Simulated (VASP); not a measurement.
A run of VASP 6.6.1 is set up as follows.

Contents of INCAR:

```
SYSTEM = ZrO2
ALGO = Normal ; EDIFF = 1E-6
ENCUT = 600 ; GGA = PS
GGA_COMPAT = .FALSE. ; ISIF = 2
ISMEAR = -1 ; LASPH = .TRUE.
LCHARG = .FALSE. ; LREAL = .FALSE.
LWAVE = .FALSE. ; NBANDS = 33
NELM = 120 ; PREC = Accurate
SIGMA = 0.01
```

The input KPOINTS:

```
k-points
0
G
  6 6 4
  0 0 0
```

Contents of POSCAR:

```
ZrO2
1.0
    3.5961000000      0.0000000000      0.0000000000
    0.0000000000      3.5961000000      0.0000000000
    0.0000000000      0.0000000000      5.2287700000
Zr O
2 4
Direct
    0.0000000000      0.0000000000      0.0000000000
    0.5000000000      0.5000000000      0.5000000000
    0.0000000000      0.5000000000      0.2030000000
    0.0000000000      0.5000000000      0.7030000000
    0.5000000000      0.0000000000      0.2970000000
    0.5000000000      0.0000000000      0.7970000000
```

Potentials or basis: VASP PAW PBE potentials, release 64 (Zr_sv, O).

Run with:

```console
$ cat potpaw_PBE.64/Zr_sv/POTCAR potpaw_PBE.64/O/POTCAR > POTCAR
$ mpirun -np 1 vasp_std > vasp.out
```

Task: What does it give for the largest force?

Result: 0.112 eV/Å.

Task: What does it give for the band gap on the k mesh?

Result: 3.96 eV (least direct gap 4.04 eV).

Stress tensor (GPa, compression positive):
```
-3.12  0.00  0.00
 0.00 -3.12  0.00
 0.00  0.00 -5.44
```

Caveat: the cell differs from its parent crystal (zz strain of +1 %); the cell stands under tension; the PAW data sets were made with another functional, which shifts forces and pressure a little. A k mesh can miss the band edges.

The PBEsol single point behind this (6 atoms in its input) took 2.2 min of wall time on one MPI rank of Intel Xeon 8259CL. The host was shared with other jobs, which can slow a run.
